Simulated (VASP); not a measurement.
# Rh in VASP: further runs

The runs below take Rh through single point, with PBEsol.

All numbers are computed with VASP 6.6.1; they aren't measurements. Logs are shortened: lines on timing, memory, paths and dates and some standing lists are left out, and cuts for length are marked.

## Step 1: The cell of the first run

Symmetry: I4/mmm, No. 139, tetragonal system. The conventional cell has a = 2.700 Å, b = 2.700 Å, c = 3.757 Å, α = 90.00°, β = 90.00°, γ = 90.00°. Within 3.5 Å of Rh (site symmetry 4/mmm) lie 12 Rh at 2.68 to 2.70 Å.

## Step 2: Single point, PBEsol (biaxial strain in the a-b plane: +1.0 %)

The input, INCAR:

```
PREC     = Accurate       # precision mode
ENCUT    = 520            # plane-wave cutoff, eV
EDIFF    = 1E-6           # SCF threshold, eV
ISMEAR   = 0              # smearing method
SIGMA    = 0.1            # smearing width, eV
LREAL    = F              # projectors in reciprocal space
LASPH    = T              # aspherical terms in the spheres
NELM     = 100            # most SCF steps
ALGO     = Fast           # electronic algorithm
ISIF     = 2              # what is computed and relaxed
LWAVE    = F              # write WAVECAR
LCHARG   = F              # write CHGCAR
GGA      = PS             # functional
NBANDS   = 22             # bands
```

The input, KPOINTS:

```
regular mesh
0
Gamma
  20 20 14
```

The input, POSCAR:

```
Rh
1.0
    1.9089013008      1.9089013008      0.0000000000
   -1.9089013008      1.9089013008      0.0000000000
    0.0000000000      0.0000000000      3.7573225605
Rh
2
Direct
    0.0000000000      0.0000000000      0.0000000000
    0.5000000000      0.5000000000      0.5000000000
```

Potentials or basis: VASP PAW PBE potentials, release 64 (Rh_pv).

Started as:

```
> cat potpaw_PBE.64/Rh_pv/POTCAR > POTCAR
> mpirun -np 1 vasp_std > vasp.out
```

OUTCAR:

```text
PREC = Accurate
   ENCUT = 520
   EDIFF = 1E-6
   ISMEAR = 0
   LREAL = F
   LASPH = T
   NELM = 100
   ISIF = 2
   GGA = PS

 ion  position               nearest neighbor table
   1  0.000  0.000  0.000-   2 2.68   2 2.68   2 2.68   2 2.68   2 2.68   2 2.68   2 2.68   2 2.68

   2  0.500  0.500  0.500-   1 2.68   1 2.68   1 2.68   1 2.68   1 2.68   1 2.68   1 2.68   1 2.68

  LATTYP: Found a simple tetragonal cell.
 ALAT       =     2.6995941088
 C/A-ratio  =     1.3918101792

  Lattice vectors:

 A1 = (   1.9089013008,   1.9089013008,   0.0000000000)
 A2 = (  -1.9089013008,   1.9089013008,   0.0000000000)
 A3 = (   0.0000000000,   0.0000000000,   3.7573225605)

Analysis of symmetry for initial positions (statically):
=====================================================================
 Subroutine PRICEL returns following result:

  LATTYP: Found a body centered tetragonal cell.
 ALAT       =     2.6995941088
 C/A-ratio  =     1.3918101792

  Lattice vectors:

 A1 = (   0.0000000000,  -1.9089013008,  -1.8786612803)
 A2 = (   0.0000000000,   1.9089013008,  -1.8786612803)
 A3 = (   1.9089013008,   0.0000000000,   1.8786612803)

   2 primitive cells build up your supercell.

 Routine SETGRP: Setting up the symmetry group for a
 simple tetragonal supercell.

 Subroutine GETGRP returns: Found 16 space group operations
 (whereof 16 operations were pure point group operations)
 out of a pool of 16 trial point group operations.

The static configuration has the point symmetry D_4h.

Analysis of symmetry for dynamics (positions and initial velocities):
=====================================================================
 Subroutine PRICEL returns following result:

  LATTYP: Found a body centered tetragonal cell.
 ALAT       =     2.6995941088
 C/A-ratio  =     1.3918101792

  Lattice vectors:

 A1 = (   0.0000000000,  -1.9089013008,  -1.8786612803)
 A2 = (   0.0000000000,   1.9089013008,  -1.8786612803)
 A3 = (   1.9089013008,   0.0000000000,   1.8786612803)

   2 primitive cells build up your supercell.

 Routine SETGRP: Setting up the symmetry group for a
 simple tetragonal supercell.

 Subroutine GETGRP returns: Found 16 space group operations
 (whereof 16 operations were pure point group operations)
 out of a pool of 16 trial point group operations.

The dynamic configuration has the point symmetry D_4h.

 Subroutine INISYM returns: Found 16 space group operations
 (whereof 16 operations are pure point group operations),
 and found     2 'primitive' translations

----------------------------------------------------------------------------------------

                                     Primitive cell

  volume of cell :      13.6913

  direct lattice vectors                    reciprocal lattice vectors
     0.000000000 -1.908901301 -1.878661280     0.261930777 -0.261930777 -0.266146966
     0.000000000  1.908901301 -1.878661280     0.261930777  0.261930777 -0.266146966
     1.908901301  0.000000000  1.878661280     0.523861553  0.000000000  0.000000000

  length of vectors
     2.678296545  2.678296545  2.678296545     0.456124622  0.456124622  0.523861553

  position of ions in fractional coordinates (direct lattice)
     0.000000000  0.000000000  0.000000000

  ion indices of the primitive-cell ions
   primitive index   ion index
                 1           1

----------------------------------------------------------------------------------------

 KPOINTS: regular mesh

Automatic generation of k-mesh.
 Grid dimensions read from file:
 generate k-points for:   20   20   14

 Generating k-lattice:

  Cartesian coordinates                     Fractional coordinates (reciprocal lattice)
     0.013096539  0.013096539  0.000000000     0.050000000  0.000000000  0.000000000
    -0.013096539  0.013096539  0.000000000     0.000000000  0.050000000  0.000000000
     0.000000000  0.000000000  0.019010498     0.000000000  0.000000000  0.071428571

  Length of vectors
     0.018521303  0.018521303  0.019010498

  Shift w.r.t. Gamma in fractional coordinates (k-lattice)
     0.000000000  0.000000000  0.000000000

 Subroutine IBZKPT returns following result:
 ===========================================

 Found    528 irreducible k-points:

 Following reciprocal coordinates:
            Coordinates               Weight
  0.000000  0.000000  0.000000      1.000000
  0.050000  0.000000  0.000000      4.000000
  0.100000  0.000000  0.000000      4.000000
  0.150000  0.000000  0.000000      4.000000
  0.200000  0.000000  0.000000      4.000000
  0.250000  0.000000  0.000000      4.000000
[... 16 lines left out ...]
  0.150000  0.100000  0.000000      8.000000
  0.200000  0.100000  0.000000      8.000000
 [... further k-points ...]
   k-points           NKPTS =    528   k-points in BZ     NKDIM =    528   number of bands    NBANDS=     22
   number of dos      NEDOS =    301   number of ions     NIONS =      2
   total plane-waves  NPLWV =  11200
   dimension x,y,z NGX =    20 NGY =   20 NGZ =   28
   dimension x,y,z NGXF=    40 NGYF=   40 NGZF=   56
   ions per type =               2
   NGX,Y,Z   is equivalent  to a cutoff of  12.32, 12.32, 12.39 a.u.
   NGXF,Y,Z  is equivalent  to a cutoff of  24.63, 24.63, 24.78 a.u.
 SYSTEM =  unknown system
   PREC   = accura    normal or accurate (medium, high low for compatibility)
   ISTART =      0    job   : 0-new  1-cont  2-samecut
   ICHARG =      2    charge: 1-file 2-atom 10-const
   ISPIN  =      1    spin polarized calculation?
   LNONCOLLINEAR =      F non collinear calculations
   LSORBIT =      F    spin-orbit coupling
   LASPH  =      T    aspherical Exc in radial PAW
   ENCUT  =  520.0 eV  38.22 Ry    6.18 a.u.   5.02  5.02  6.99*2*pi/ulx,y,z
   NELM   =    100;   NELMIN=  2; NELMDL= -5     # of ELM steps
   EDIFF  = 0.1E-05   stopping-criterion for ELM
   LREAL  =      F    real-space projection
   EDIFFG = 0.1E-04   stopping-criterion for IOM
   NSW    =      0    number of steps for IOM
   IBRION =     -1    ionic relax: 0-MD 1-quasi-New 2-CG
   NFREE  =      0    steps in history (QN), initial steepest desc. (CG)
   ISIF   =      2    stress and relaxation
   ISYM   =      2    0-nonsym 1-usesym 2-fastsym
   POTIM  = 0.5000    time-step for ionic-motion
   TEBEG  =    0.0;   TEEND  =   0.0 temperature during run
   PSTRESS=    0.0 pullay stress
   NELECT =      30.0000    total number of electrons
   NUPDOWN=      -1.0000    fix difference up-down
   EMIN   =  10.00;   EMAX   =-10.00  energy-range for DOS
   EFERMI =   0.00;   METHOD = LEGACY
   ISMEAR =     0;   SIGMA  =   0.10  broadening in eV -4-tet -1-fermi 0-gaus
   EFERMI_NEDOS =   21; number of points for ismear=-14 and -15
   IALGO  =     68    algorithm
   IMIX   =      4    mixing-type and parameters
     AMIX     =   0.40;   BMIX     =  1.00
     AMIX_MAG =   1.60;   BMIX_MAG =  1.00
  volume/ion in A,a.u.               =      13.69        92.39
  Fermi-wavevector in a.u.,A,eV,Ry     =   1.687680  3.189253 38.752982  2.848264
  Thomas-Fermi vector in A             =   2.770122
   LORBIT       =      0    0 simple, 1 ext, 2 COOP (PROOUT), +10 PAW based schemes
   GGA     = PS    functional components
   LHFCALC =     F    Hartree Fock is set to
   AEXX    =    0.0000 exact exchange contribution
   IVDW    =     0    specifies the selected vdW correction
   LEPSILON=     F    determine dielectric tensor
   LRPA    =     F    only Hartree local field effects (RPA)
 non-spin polarized calculation
 RMM-DIIS sequential band-by-band and
 Gauss-broadening in eV      SIGMA  =   0.10
  energy-cutoff  :      520.00
  volume of cell :       27.38
 maximum number of plane-waves:       760
   NGX = 11   NGY = 11   NGZ = 13

 number of electron      30.0000018 magnetization

 Free energy of the ion-electron system (eV)
  ---------------------------------------------------
  ext. energy  EPLUGINS =         0.00000000
  ---------------------------------------------------
  free energy    TOTEN  =       -16.27371399 eV

  energy without entropy =      -16.26082943  energy(sigma->0) =      -16.26727171

 E-fermi :  11.8279     XC(G=0): -14.2452

 val. band max:       11.8268420645   @ k =   0.3500   0.2000   0.3571
 cond. band min:      11.8294558863   @ k =   0.3000   0.2500   0.2857
 fundamental gap:      0.0026138218
 Fermi energy:        11.8278751149

 k-point     1 :       0.0000    0.0000    0.0000
  band No.  band energies     occupation
      1     -35.2107      2.00000
      2     -34.8030      2.00000
      3     -34.8030      2.00000
      4     -34.5152      2.00000
      5     -34.5152      2.00000
      6     -34.5035      2.00000
[... 14 lines left out ...]
     21      24.8920      0.00000
     22      27.7671      0.00000

 k-point     2 :       0.0500    0.0000    0.0000
  band No.  band energies     occupation
      1     -35.2056      2.00000
      2     -34.8106      2.00000
      3     -34.8005      2.00000
      4     -34.5266      2.00000
      5     -34.5162      2.00000
      6     -34.5070      2.00000
[... 14 lines left out ...]
     21      25.0407      0.00000
     22      27.8672      0.00000

 k-point     3 :       0.1000    0.0000    0.0000
  band No.  band energies     occupation
      1     -35.1904      2.00000
      2     -34.8325      2.00000
      3     -34.7930      2.00000
      4     -34.5596      2.00000
      5     -34.5192      2.00000
      6     -34.5175      2.00000
[... 14 lines left out ...]
     21      25.4735      0.00000
     22      28.1544      0.00000

 k-point     4 :       0.1500    0.0000    0.0000
  band No.  band energies     occupation
      1     -35.1657      2.00000
      2     -34.8662      2.00000
      3     -34.7810      2.00000
      4     -34.6113      2.00000
      5     -34.5350      2.00000
      6     -34.5243      2.00000
[... 14 lines left out ...]
     21      26.1565      0.00000
     22      28.5874      0.00000

 k-point     5 :       0.2000    0.0000    0.0000
  band No.  band energies     occupation
      1     -35.1323      2.00000
      2     -34.9075      2.00000
      3     -34.7648      2.00000
      4     -34.6770      2.00000
      5     -34.5592      2.00000
      6     -34.5317      2.00000
[... 14 lines left out ...]
     21      27.0465      0.00000
     22      29.0899      0.00000

 k-point     6 :       0.2500    0.0000    0.0000
  band No.  band energies     occupation
      1     -35.0913      2.00000
      2     -34.9514      2.00000
      3     -34.7508      2.00000
      4     -34.7454      2.00000
      5     -34.5901      2.00000
      6     -34.5415      2.00000
[... 14 lines left out ...]
     21      28.1011      0.00000
     22      29.1964      0.00000

 k-point     7 :       0.3000    0.0000    0.0000
  band No.  band energies     occupation
      1     -35.0440      2.00000
      2     -34.9926      2.00000
      3     -34.8266      2.00000
      4     -34.7234      2.00000
      5     -34.6271      2.00000
      6     -34.5538      2.00000
[... 324 lines left out ...]
      6     -34.6121      2.00000
[... 14 lines left out ...]
     21      26.0631      0.00000
     22      27.2856      0.00000

 k-point    21 :       0.5000    0.0500    0.0000
  band No.  band energies     occupation
      1     -35.0410      2.00000
      2     -35.0410      2.00000
      3     -34.8232      2.00000
      4     -34.8232      2.00000
      5     -34.6337      2.00000
      6     -34.6337      2.00000
[... 14 lines left out ...]
     21      26.0967      0.00000
     22      26.0967      0.00000

 k-point    22 :       0.1000    0.1000    0.0000
  band No.  band energies     occupation
      1     -35.1709      2.00000
      2     -34.8433      2.00000
      3     -34.8023      2.00000
      4     -34.5865      2.00000
      5     -34.5397      2.00000
      6     -34.5307      2.00000
[... 14 lines left out ...]
     21      24.8302      0.00000
     22      28.5433      0.00000

 k-point    23 :       0.1500    0.1000    0.0000
  band No.  band energies     occupation
      1     -35.1471      2.00000
      2     -34.8718      2.00000
      3     -34.7960      2.00000
      4     -34.6323      2.00000
      5     -34.5496      2.00000
      6     -34.5470      2.00000
[... 14 lines left out ...]
     21      25.1214      0.00000
     22      28.9803      0.00000

 k-point    24 :       0.2000    0.1000    0.0000
  band No.  band energies     occupation
      1     -35.1150      2.00000
      2     -34.9117      2.00000
      3     -34.7821      2.00000
      4     -34.6950      2.00000
      5     -34.5698      2.00000
      6     -34.5582      2.00000
[... 14 lines left out ...]
     21      25.8001      0.00000
     22      29.4857      0.00000

 [... further k-points ...]

------------------------ aborting loop because EDIFF is reached ----------------------------------------

  FORCE on cell =-STRESS in cart. coord.  units (eV):
  Direction    XX          YY          ZZ          XY          YZ          ZX
  --------------------------------------------------------------------------------------
  -------------------------------------------------------------------------------------
  Total       -0.9255179     -0.9255179     -0.2197371      0.0000000      0.0000000      0.0000000
  in kB      -54.1526859    -54.1526859    -12.8569668      0.0000000      0.0000000      0.0000000
  external PRESSURE =     -40.3874462 kB  Pullay stress =       0.0000000 kB

 VOLUME and BASIS-vectors are now :
 -----------------------------------------------------------------------------
  energy-cutoff  :      520.00
  volume of cell :       27.38
      direct lattice vectors                 reciprocal lattice vectors
     1.908901301  1.908901301  0.000000000     0.261930777  0.261930777  0.000000000
    -1.908901301  1.908901301  0.000000000    -0.261930777  0.261930777  0.000000000
     0.000000000  0.000000000  3.757322561     0.000000000  0.000000000  0.266146966

 POSITION                                       TOTAL-FORCE (eV/Angst)
 -----------------------------------------------------------------------------------
      0.00000      0.00000      0.00000         0.000000     -0.000000     -0.000000
      0.00000      1.90890      1.87866        -0.000000      0.000000      0.000000
 -----------------------------------------------------------------------------------
    total drift:                               -0.000000      0.000000      0.000000

  FREE ENERGIE OF THE ION-ELECTRON SYSTEM (eV)
  ---------------------------------------------------
  free  energy   TOTEN  =       -16.2737139887 eV

  energy  without entropy=      -16.2608294267  energy(sigma->0) =      -16.26727171
```

Run time: 83 s. Hardware: 1 thread of Intel Xeon 6975P-C (Granite Rapids), shared host; peak memory 0.33 GiB.

Results:

* Free energy: -16.2737 eV
* Pressure: -4.0 GPa
* Band gap on the k mesh: zero (bands 15 and 16 overlap by 2.60 eV)

Stress tensor (GPa, compression positive):
```
-5.42  0.00  0.00
 0.00 -5.42  0.00
 0.00  0.00 -1.29
```

Caveat: the cell differs from its parent crystal (biaxial strain in the a-b plane: +1.0 %); the cell stands under tension; the PAW data sets were made with another functional, which shifts forces and pressure a little.

(Continued in part 2 of 3.)
